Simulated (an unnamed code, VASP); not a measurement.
# SnPb3S4: VASP beside the unnamed code

```xyz
8
Lattice="0.0000 0.0000 4.2228 4.2222 -5.9715 0.0000 4.2222 5.9715 0.0000" Properties=species:S:1:pos:R:3 pbc="T T T"
Sn    4.2222    0.0000    2.1114
Pb    2.1111    2.9857    0.0000
Pb    6.3334    2.9857    0.0000
Pb    0.0000    0.0000    2.1114
S     2.1563    0.0000    0.0000
S     6.2882    0.0000    0.0000
S     4.2222    2.9533    2.1114
S     4.2222   -2.9533    2.1114
```

Alike in both runs: task single point; functional PBE; k mesh 6 × 4 × 4; occupations gaussian, width 0.2 eV; no spin polarisation.

```csv
,VASP,unnamed code
version,VASP 6.6.1,unnamed code
potentials or method,"VASP PAW PBE potentials, release 64 (Sn_d, Pb_d, S)","scalar-relativistic, plane waves, PAW"
plane-wave cutoff (eV),520,420
valence electrons in the cell,80,80
```

```tsv
	VASP	unnamed code	unnamed code less VASP
gap on the k mesh at the Fermi level (eV)	none	none	-
pressure (GPa)	-0.1	0.0	+0.07
```

A gap of «none» marks a metal or a gap that the smearing closes.

Neither program's run includes spin-orbit coupling.

Run times:

- unnamed code: 4.3 s of wall time on 1 thread of an AMD EPYC 9R45 (Zen 5), started by `dft run input.yaml --threads 1 --pin off --max-ram 2560MiB --backend cpu --events-out ev --progress --plain --runs-dir out`.

Each time is that of a single run on a shared host, so it is rough. A time includes anything else that the run computed. The unnamed code was a development build. These times show the scale of the cost.
